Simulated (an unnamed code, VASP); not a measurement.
## One calculation of Ti2Te3Pt, two programs

```xyz
6
Lattice="7.0931 0.0000 0.0000 -3.5466 6.1428 0.0000 0.0000 0.0000 3.6338" Properties=species:S:1:pos:R:3 pbc="T T T"
Ti    0.0000    4.0952    0.0000
Ti    3.5466    2.0476    0.0000
Te    3.5466    0.0000    1.8169
Te    1.7733    3.0714    1.8169
Te   -1.7733    3.0714    1.8169
Pt    0.0000    0.0000    0.0000
```

Change from the starting cell: species swapped into the ErB2Rh3 type (P6/mmm, No. 191).

Alike in both runs: task relaxation of cell and atoms; functional PBE; k mesh 3 × 3 × 6; occupations gaussian, width 0.1 eV; no spin polarisation.

|  | VASP | unnamed code |
| --- | --- | --- |
| version | VASP 6.6.1 | unnamed code |
| potentials or method | VASP PAW PBE potentials, release 64 (Ti_sv, Te, Pt) | scalar-relativistic, plane waves, PAW |
| plane-wave cutoff (eV) | 600 | 420 |
| valence electrons in the cell | 52 | 90 |

```tsv
	VASP	unnamed code	unnamed code less VASP
gap on the k mesh at the Fermi level, each at its own relaxed structure (eV)	none	none	-
relaxed volume (Å³/atom)	27.11	26.39	-0.723
relaxed length of the cell vector where the two differ most in proportion (Å)	3.494	3.634	+0.1395
```

A gap of «none» marks a metal or a gap that the smearing closes. VASP's potentials hold 52 valence electrons a cell and the unnamed code's 90, so a difference there can come from the potentials and not from the codes.

Spin-orbit coupling is off throughout.

Run times:

- unnamed code: 13 s of wall time on 1 thread of an Arm Neoverse V2, started by `dft run input.yaml --threads 1 --pin off --max-ram 2560MiB --backend cpu --events-out ev --progress --plain --runs-dir out`.

Each time is that of a single run on a shared host, so it is rough. The unnamed code's time covers its whole relaxation, of 2 steps. The unnamed code was a development build. These times show the scale of the cost.
